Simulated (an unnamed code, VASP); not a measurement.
# SrO in VASP and in the unnamed code

```
Sr O
1.0
     0.00000    2.58066    2.58066
     2.58066    0.00000    2.58066
     2.58066    2.58066    0.00000
Sr O
1 1
Direct
  0.00000 0.00000 0.00000
  0.50000 0.50000 0.50000
```

Alike in both runs: task relaxation of cell and atoms; functional LDA; k mesh 6 × 6 × 6; occupations gaussian, width 0.02 eV; no spin polarisation.

|  | VASP | unnamed code |
| --- | --- | --- |
| version | VASP 6.6.1 | unnamed code |
| potentials or method | VASP PAW LDA potentials, release 64 (Sr_sv, O), cutoff 600 eV | scalar-relativistic, plane waves, PAW |
| valence electrons in the cell | 16 | 16 |

|  | VASP | unnamed code | unnamed code less VASP |
| --- | --- | --- | --- |
| gap on the k mesh at the Fermi level, each at its own relaxed structure (eV) | 3.07 | 3.12 | +0.056 |
| relaxed volume (Å³/atom) | 16.34 | 16.24 | -0.104 |
| relaxed cell length with the largest relative difference (Å) | 3.589 | 3.581 | -0.0076 |

LDA's correlation is that of Perdew and Zunger in VASP and of Perdew and Wang (1992) in the unnamed code.

Cost of the runs:

|  | VASP | unnamed code |
| --- | --- | --- |
| wall time | not given | 1 s |
| run on | 1 core | 4 threads |
| processor | Intel Xeon Platinum 8488C (Sapphire Rapids) | AMD EPYC 9R45 (Zen 5) |
| launch command | `mpirun -np 1 vasp_std > vasp.out` | `dft run input.yaml --threads 4 --pin off --max-ram 10240MiB --backend cpu --events-out ev --progress --plain --runs-dir out` |

Each time is that of a single run on a shared host, so it is rough. The unnamed code's time covers its whole relaxation, of 8 steps. The unnamed code was a development build.
